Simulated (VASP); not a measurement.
## ZrS2 (r_r1.a): single point with r2SCAN+rVV10

ZrS2 (r_r1.a), a slab with vacuum:

```
CELL_PARAMETERS angstrom
3.61882 0.00000 0.00000
-1.80941 3.13399 0.00000
0.00000 0.00000 22.50000
ATOMIC_POSITIONS crystal
S 0.33333 0.66667 0.33206
S 0.66667 0.33333 0.46267
Zr 0.00000 0.00000 0.39724
```

- Program: VASP 6.6.1
- Task: single point
- Functional: r2SCAN
- Dispersion: rVV10
- Potentials or basis: VASP PAW PBE potentials, release 64 (S, Zr_sv)
- Cutoff: 440 eV
- k mesh: 12 × 12 × 1
- Occupations: gaussian, width 0.04 eV
- Spin: no spin polarisation

```yaml
Largest_force: 0.053 eV/Å
Band_gap_on_the_k_mesh: 1.32 eV, indirect (least direct gap 2.00 eV)
Ionisation_potential_of_the_upper_face: 6.68 eV
```

Forces in eV/Å, atoms in the order of the input:
```
S    0.000  0.000 -0.018
S    0.000  0.000 -0.035
Zr   0.000  0.000  0.053
```

Levels at points of the mesh, in eV from the valence-band top:
| k point | band 10 | band 11 | band 12 | band 13 | band 14 | band 15 |
| --- | --- | --- | --- | --- | --- | --- |
| (0.00, 0.00, 0.00) | -0.99 | 0.00 | 0.00 | 2.00 | 2.00 | 2.89 |
| (0.50, 0.00, 0.00) | -2.44 | -1.29 | -0.97 | 1.32 | 3.89 | 4.28 |

Wall time 12 min on 1 thread of Intel(R) Xeon(R) Platinum 8375C CPU @ 2.90GHz (Ice Lake), on a shared host, peak memory 0.83 GiB.

Caveat: the PAW data sets were made with another functional, which shifts forces and pressure a little.
